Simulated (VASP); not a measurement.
# SiB15N16 (a cell with a defect) in VASP: single point with PBE

Aim: the single point of SiB15N16 (a cell with a defect) with PBE.

Program: VASP 6.6.1. These are calculated values, not measurements. Logs are shortened: lines on timing, memory, paths and dates and some standing lists are left out, and cuts for length are marked.

### Step 1. The cell of the first run

The cell holds a defect, 32 atoms: a = 6.278 Å, b = 6.278 Å, c = 6.278 Å, α = 109.47°, β = 109.47°, γ = 109.47°.

### Step 2. Single point, PBE

Input file INCAR:

```
SYSTEM = SiB15N16
PREC = Accurate
ENCUT = 520
EDIFF = 1E-6
ISMEAR = 0
SIGMA = 0.01
LREAL = Auto
LASPH = .True.
NELM = 120
ALGO = Normal
ISIF = 2
LWAVE = .False.
LCHARG = .False.
GGA = PE
NELECT = 128.0
NBANDS = 86
GGA_COMPAT = .False.
```

Input file KPOINTS:

```
Automatic mesh
0
Gamma
  2 2 2
  0.5 0.5 0.5
```

Input file POSCAR:

```
SiB15N16
1.0
    3.6246532644     -3.6246532644      3.6246532644
    3.6246532644      3.6246532644     -3.6246532644
   -3.6246532644      3.6246532644      3.6246532644
Si B N
1 15 16
Direct
   -0.0012969753      0.4993708133      0.4991762120
    0.2528729595      0.2452629098      0.4991712089
    0.4986702944     -0.0007137068      0.4991686967
    0.7445984286      0.4992629108      0.7533875804
    0.7445649247      0.7535265477      0.4991723992
   -0.0013339853      0.2452586736      0.7533995317
    0.2526955624      0.0075603029      0.7532099469
    0.4986530599      0.4992749642     -0.0008455076
    0.5069676501      0.7533456601      0.7532441036
    0.7444339677      0.2450496938     -0.0091056215
   -0.0013308877     -0.0007058695     -0.0008137263
    0.2528988340      0.4992692726      0.2450809739
    0.2527093049      0.7533236699      0.0074447450
    0.4903909939      0.2450465404      0.2449545747
    0.7444363114     -0.0089753432      0.2449445979
   -0.0013438614      0.7535192654      0.2451248301
   -0.0013435295      0.4992539154      0.7684715457
    0.2502241908      0.2519860098      0.7507387244
    0.4975292128     -0.0018550909      0.7464867619
    0.7471117681      0.4992872360      0.0003018506
    0.7513456436      0.7508283852      0.7507230396
   -0.0013468978      0.2477307412      0.0003019978
    0.2459823817     -0.0018411734     -0.0019597848
    0.4997948173      0.4992787445      0.2476215745
    0.4975220251      0.7465956721     -0.0019601650
    0.7293555855      0.2299485233      0.2298625067
   -0.0013410819      0.0004186841      0.2476068722
    0.2679872037      0.4992493827      0.4991656541
    0.2502115544      0.7508242480      0.2518529525
    0.4997988997      0.2477271034      0.4991693327
    0.7470919059      0.0004127911      0.4991704410
   -0.0013427235      0.7686635854      0.4991727056
```

Potentials or basis: VASP PAW PBE potentials, release 64 (Si, B, N).

On the command line:

```bash
$ cat potpaw_PBE.64/Si/POTCAR potpaw_PBE.64/B/POTCAR potpaw_PBE.64/N/POTCAR > POTCAR
$ mpirun -np 1 vasp_std > vasp.out
```

OUTCAR:

```text
SYSTEM = SiB15N16
   PREC = Accurate
   ENCUT = 520
   EDIFF = 1E-6
   ISMEAR = 0
   LREAL = Auto
   LASPH = .True.
   NELM = 120
   ISIF = 2
   GGA = PE
   NELECT = 128.0

 ion  position               nearest neighbor table
   1  0.999  0.499  0.499-  32 1.69  28 1.69  17 1.69  26 1.69   7 2.60  16 2.61   9 2.61  13 2.61
                             2 2.61  10 2.61  12 2.61   5 2.61  14 2.61   4 2.61   6 2.61  15 2.61
   2  0.253  0.245  0.499-  30 1.55  28 1.57  27 1.57  18 1.57   1 2.61
   3  0.499  0.999  0.499-  31 1.56  30 1.56  29 1.56  19 1.56
   4  0.745  0.499  0.753-  20 1.54  17 1.57  30 1.57  21 1.57   1 2.61
   5  0.745  0.754  0.499-  31 1.54  32 1.57  24 1.57  21 1.57   1 2.61
   6  0.999  0.245  0.753-  22 1.54  17 1.57  18 1.57  31 1.57   1 2.61
   7  0.253  0.008  0.753-  18 1.54  32 1.57  23 1.57  19 1.57   1 2.60
   8  0.499  0.499  0.999-  18 1.56  25 1.56  20 1.56  24 1.56
   9  0.507  0.753  0.753-  21 1.54  28 1.57  25 1.57  19 1.57   1 2.61
  10  0.744  0.245  0.991-  19 1.54  26 1.57  22 1.57  20 1.57   1 2.61
  11  0.999  0.999  0.999-  27 1.56  22 1.56  23 1.56  21 1.56
  12  0.253  0.499  0.245-  24 1.54  28 1.57  22 1.57  29 1.57   1 2.61
  13  0.253  0.753  0.007-  29 1.54  17 1.57  25 1.57  23 1.57   1 2.61
  14  0.490  0.245  0.245-  23 1.54  26 1.57  30 1.57  24 1.57   1 2.61
  15  0.744  0.991  0.245-  25 1.54  26 1.57  27 1.57  31 1.57   1 2.61
  16  0.999  0.754  0.245-  27 1.54  32 1.57  20 1.57  29 1.57   1 2.61
  17  0.999  0.499  0.768-   6 1.57  13 1.57   4 1.57   1 1.69
  18  0.250  0.252  0.751-   7 1.54   8 1.56   6 1.57   2 1.57
  19  0.498  0.998  0.746-  10 1.54   3 1.56   9 1.57   7 1.57
  20  0.747  0.499  0.000-   4 1.54   8 1.56  16 1.57  10 1.57
  21  0.751  0.751  0.751-   9 1.54  11 1.56   5 1.57   4 1.57
  22  0.999  0.248  0.000-   6 1.54  11 1.56  12 1.57  10 1.57
[... 8 lines left out ...]
  31  0.747  0.000  0.499-   5 1.54   3 1.56  15 1.57   6 1.57
  32  0.999  0.769  0.499-   7 1.57  16 1.57   5 1.57   1 1.69

  LATTYP: Found a body centered cubic cell.
 ALAT       =     7.2493065288

  Lattice vectors:

 A1 = (   3.6246532644,  -3.6246532644,   3.6246532644)
 A2 = (   3.6246532644,   3.6246532644,  -3.6246532644)
 A3 = (  -3.6246532644,   3.6246532644,   3.6246532644)

Analysis of symmetry for initial positions (statically):
=====================================================================
 Subroutine PRICEL returns:
 Original cell was already a primitive cell.

 Routine SETGRP: Setting up the symmetry group for a
 body centered cubic supercell.

 Subroutine GETGRP returns: Found  1 space group operations
 (whereof  1 operations were pure point group operations)
 out of a pool of 48 trial point group operations.

The static configuration has the point symmetry C_1 .

Analysis of symmetry for dynamics (positions and initial velocities):
=====================================================================
 Subroutine PRICEL returns:
 Original cell was already a primitive cell.

 Routine SETGRP: Setting up the symmetry group for a
 body centered cubic supercell.

 Subroutine GETGRP returns: Found  1 space group operations
 (whereof  1 operations were pure point group operations)
 out of a pool of 48 trial point group operations.

The dynamic configuration has the point symmetry C_1 .

 Subroutine INISYM returns: Found  1 space group operations
 (whereof  1 operations are pure point group operations),
 and found     1 'primitive' translations

----------------------------------------------------------------------------------------

                                     Primitive cell

  volume of cell :     190.4844

  direct lattice vectors                    reciprocal lattice vectors
     3.624653264 -3.624653264  3.624653264     0.137944229  0.000000000  0.137944229
     3.624653264  3.624653264 -3.624653264     0.137944229  0.137944229  0.000000000
    -3.624653264  3.624653264  3.624653264     0.000000000  0.137944229  0.137944229

  length of vectors
     6.278083614  6.278083614  6.278083614     0.195082600  0.195082600  0.195082600

  position of ions in fractional coordinates (direct lattice)
     0.998703025  0.499370813  0.499176212
     0.252872960  0.245262910  0.499171209
     0.498670294  0.999286293  0.499168697
     0.744598429  0.499262911  0.753387580
     0.744564925  0.753526548  0.499172399
     0.998666015  0.245258674  0.753399532
[... 24 lines left out ...]
     0.747091906  0.000412791  0.499170441
     0.998657276  0.768663585  0.499172706

  ion indices of the primitive-cell ions
   primitive index   ion index
                 1           1
                 2           2
                 3           3
                 4           4
                 5           5
                 6           6
[... 24 lines left out ...]
                31          31
                32          32

----------------------------------------------------------------------------------------

 KPOINTS: Automatic mesh

Automatic generation of k-mesh.
 Grid dimensions read from file:
 generate k-points for:    2    2    2

 Generating k-lattice:

  Cartesian coordinates                     Fractional coordinates (reciprocal lattice)
     0.068972115  0.000000000  0.068972115     0.500000000  0.000000000  0.000000000
     0.068972115  0.068972115  0.000000000     0.000000000  0.500000000  0.000000000
     0.000000000  0.068972115  0.068972115     0.000000000  0.000000000  0.500000000

  Length of vectors
     0.097541300  0.097541300  0.097541300

  Shift w.r.t. Gamma in fractional coordinates (k-lattice)
     0.500000000  0.500000000  0.500000000

 Subroutine IBZKPT returns following result:
 ===========================================

 Found      4 irreducible k-points:

 Following reciprocal coordinates:
            Coordinates               Weight
  0.250000  0.250000  0.250000      2.000000
 -0.250000  0.250000  0.250000      2.000000
  0.250000 -0.250000  0.250000      2.000000
  0.250000  0.250000 -0.250000      2.000000
   k-points           NKPTS =      4   k-points in BZ     NKDIM =      4   number of bands    NBANDS=     86
   number of dos      NEDOS =    301   number of ions     NIONS =     32
   total plane-waves  NPLWV = 110592
   dimension x,y,z NGX =    48 NGY =   48 NGZ =   48
   dimension x,y,z NGXF=    96 NGYF=   96 NGZF=   96
   ions per type =               1  15  16
   NGX,Y,Z   is equivalent  to a cutoff of  12.71, 12.71, 12.71 a.u.
   NGXF,Y,Z  is equivalent  to a cutoff of  25.42, 25.42, 25.42 a.u.
 SYSTEM =  SiB15N16
   PREC   = accura    normal or accurate (medium, high low for compatibility)
   ISTART =      0    job   : 0-new  1-cont  2-samecut
   ICHARG =      2    charge: 1-file 2-atom 10-const
   ISPIN  =      1    spin polarized calculation?
   LNONCOLLINEAR =      F non collinear calculations
   LSORBIT =      F    spin-orbit coupling
   LASPH  =      T    aspherical Exc in radial PAW
   ENCUT  =  520.0 eV  38.22 Ry    6.18 a.u.  11.67 11.67 11.67*2*pi/ulx,y,z
   NELM   =    120;   NELMIN=  2; NELMDL= -5     # of ELM steps
   EDIFF  = 0.1E-05   stopping-criterion for ELM
   LREAL  =      T    real-space projection
   EDIFFG = 0.1E-04   stopping-criterion for IOM
   NSW    =      0    number of steps for IOM
   IBRION =     -1    ionic relax: 0-MD 1-quasi-New 2-CG
   NFREE  =      0    steps in history (QN), initial steepest desc. (CG)
   ISIF   =      2    stress and relaxation
   ISYM   =      2    0-nonsym 1-usesym 2-fastsym
   POTIM  = 0.5000    time-step for ionic-motion
   TEBEG  =    0.0;   TEEND  =   0.0 temperature during run
   PSTRESS=    0.0 pullay stress
   NELECT =     128.0000    total number of electrons
   NUPDOWN=      -1.0000    fix difference up-down
   EMIN   =  10.00;   EMAX   =-10.00  energy-range for DOS
   EFERMI =   0.00;   METHOD = LEGACY
   ISMEAR =     0;   SIGMA  =   0.01  broadening in eV -4-tet -1-fermi 0-gaus
   EFERMI_NEDOS =   21; number of points for ismear=-14 and -15
   IALGO  =     38    algorithm
   IMIX   =      4    mixing-type and parameters
     AMIX     =   0.40;   BMIX     =  1.00
     AMIX_MAG =   1.60;   BMIX_MAG =  1.00
  volume/ion in A,a.u.               =       5.95        40.17
  Fermi-wavevector in a.u.,A,eV,Ry     =   1.433920  2.709717 27.975313  2.056128
  Thomas-Fermi vector in A             =   2.553386
   LORBIT       =      0    0 simple, 1 ext, 2 COOP (PROOUT), +10 PAW based schemes
   GGA     = PE    functional components
   LHFCALC =     F    Hartree Fock is set to
   AEXX    =    0.0000 exact exchange contribution
   IVDW    =     0    specifies the selected vdW correction
   LEPSILON=     F    determine dielectric tensor
   LRPA    =     F    only Hartree local field effects (RPA)
 non-spin polarized calculation
 Gauss-broadening in eV      SIGMA  =   0.01
  energy-cutoff  :      520.00
  volume of cell :      190.48
 maximum number of plane-waves:      5137
 NGX is ok and might be reduce to    48
   NGX = 23   NGY = 23   NGZ = 23

 number of electron     128.0000026 magnetization

 Free energy of the ion-electron system (eV)
  ---------------------------------------------------
  ext. energy  EPLUGINS =         0.00000000
  ---------------------------------------------------
  free energy    TOTEN  =      -285.26010224 eV

  energy without entropy =     -285.26010224  energy(sigma->0) =     -285.26010224

 E-fermi :   6.7653     XC(G=0): -12.8268

 val. band max:        6.7180879290   @ k =   0.2500   0.2500   0.2500
 cond. band min:      12.7245189451   @ k =   0.2500  -0.2500   0.2500
 fundamental gap:      6.0064310161
 Fermi energy:         6.7652569264

 k-point     1 :       0.2500    0.2500    0.2500
  band No.  band energies     occupation
      1     -11.1566      2.00000
      2     -10.9144      2.00000
      3     -10.9140      2.00000
      4     -10.9140      2.00000
      5      -8.1350      2.00000
      6      -8.1337      2.00000
[... 68 lines left out ...]
     75      15.3507      0.00000
     76      15.3508      0.00000

 k-point     2 :      -0.2500    0.2500    0.2500
  band No.  band energies     occupation
      1     -11.9525      2.00000
      2     -10.1375      2.00000
      3     -10.0724      2.00000
      4     -10.0720      2.00000
      5      -9.9024      2.00000
      6      -8.6736      2.00000
[... 68 lines left out ...]
     75      17.0248      0.00000
     76      17.1839      0.00000

 k-point     3 :       0.2500   -0.2500    0.2500
  band No.  band energies     occupation
      1     -11.9525      2.00000
      2     -10.1376      2.00000
      3     -10.0723      2.00000
      4     -10.0721      2.00000
      5      -9.9023      2.00000
      6      -8.6736      2.00000
[... 68 lines left out ...]
     75      17.0249      0.00000
     76      17.1840      0.00000

 k-point     4 :       0.2500    0.2500   -0.2500
  band No.  band energies     occupation
      1     -11.9525      2.00000
      2     -10.1375      2.00000
      3     -10.0725      2.00000
      4     -10.0719      2.00000
      5      -9.9024      2.00000
      6      -8.6735      2.00000
[... 68 lines left out ...]
     75      17.0248      0.00000
     76      17.1840      0.00000
 [bands above 76 left out]

------------------------ aborting loop because EDIFF is reached ----------------------------------------

  FORCE on cell =-STRESS in cart. coord.  units (eV):
  Direction    XX          YY          ZZ          XY          YZ          ZX
  --------------------------------------------------------------------------------------
  -------------------------------------------------------------------------------------
  Total        3.7091677      3.7090681      3.7094240      0.0027930     -0.0087861     -0.0055267
  in kB       31.1980651     31.1972269     31.2002202      0.0234921     -0.0739008     -0.0464857
  external PRESSURE =      31.1985041 kB  Pullay stress =       0.0000000 kB

 VOLUME and BASIS-vectors are now :
 -----------------------------------------------------------------------------
  energy-cutoff  :      520.00
  volume of cell :      190.48
      direct lattice vectors                 reciprocal lattice vectors
     3.624653264 -3.624653264  3.624653264     0.137944229  0.000000000  0.137944229
     3.624653264  3.624653264 -3.624653264     0.137944229  0.137944229  0.000000000
    -3.624653264  3.624653264  3.624653264     0.000000000  0.137944229  0.137944229

 POSITION                                       TOTAL-FORCE (eV/Angst)
 -----------------------------------------------------------------------------------
      3.62066     -0.00057      3.61925        -0.014058     -0.003713     -0.000293
     -0.00375      1.78174      1.83691        -0.008533     -0.005279      0.005384
      3.62026      3.62387     -0.00525        -0.000971      0.001077     -0.000053
      1.77780      1.84151      3.62002         0.003072     -0.000941     -0.006415
      3.62074      1.84181      1.77684        -0.004650     -0.004463      0.004533
      1.77798     -0.00003      5.46165        -0.003068     -0.009453      0.001110
[... 24 lines left out ...]
      0.90013     -0.89713      4.51577         0.010806      0.001620     -0.001095
      4.59660      0.97568      2.64298        -0.010805     -0.009343      0.008373
 -----------------------------------------------------------------------------------
    total drift:                                0.004425      0.000361      0.003025

  FREE ENERGIE OF THE ION-ELECTRON SYSTEM (eV)
  ---------------------------------------------------
  free  energy   TOTEN  =      -285.2601022410 eV

  energy  without entropy=     -285.2601022410  energy(sigma->0) =     -285.26010224
```

It took 2.7 min on 1 thread of Intel Xeon 8481C, shared host; peak memory 0.35 GiB.

Results:

```yaml
Free_energy: -285.2601 eV
Largest_force: 0.019 eV/Å
```

Forces in eV/Å, atoms in the order of the input:
```
Si  -0.014 -0.004  0.000
B   -0.009 -0.005  0.005
B   -0.001  0.001  0.000
B    0.003 -0.001 -0.006
B   -0.005 -0.004  0.005
B   -0.003 -0.009  0.001
B    0.003  0.002  0.009
B    0.002  0.002  0.004
B   -0.004  0.005 -0.004
B    0.006  0.001  0.000
B    0.002 -0.003  0.000
B   -0.006  0.006 -0.004
B    0.007  0.000 -0.002
B    0.002  0.006 -0.001
B   -0.002 -0.001  0.008
B    0.002 -0.008 -0.001
N    0.012 -0.003 -0.011
N    0.001 -0.001 -0.010
N   -0.008 -0.002 -0.003
N   -0.003  0.002  0.008
N    0.003 -0.006  0.003
N    0.000  0.006  0.002
N   -0.004 -0.009 -0.002
N    0.003 -0.003  0.007
N    0.000 -0.002 -0.007
N    0.013  0.013  0.004
N    0.001  0.010  0.000
N    0.000  0.013 -0.012
N   -0.007  0.002  0.001
N    0.005  0.001  0.000
N    0.011  0.002 -0.001
N   -0.011 -0.009  0.008
```

Caveat: the k points lie up to 0.61 Å⁻¹ apart; the cell carries a net charge on a neutralising background, which shifts energy and pressure; the cell is charged against a uniform background, so pressure and absolute levels hang on convention.
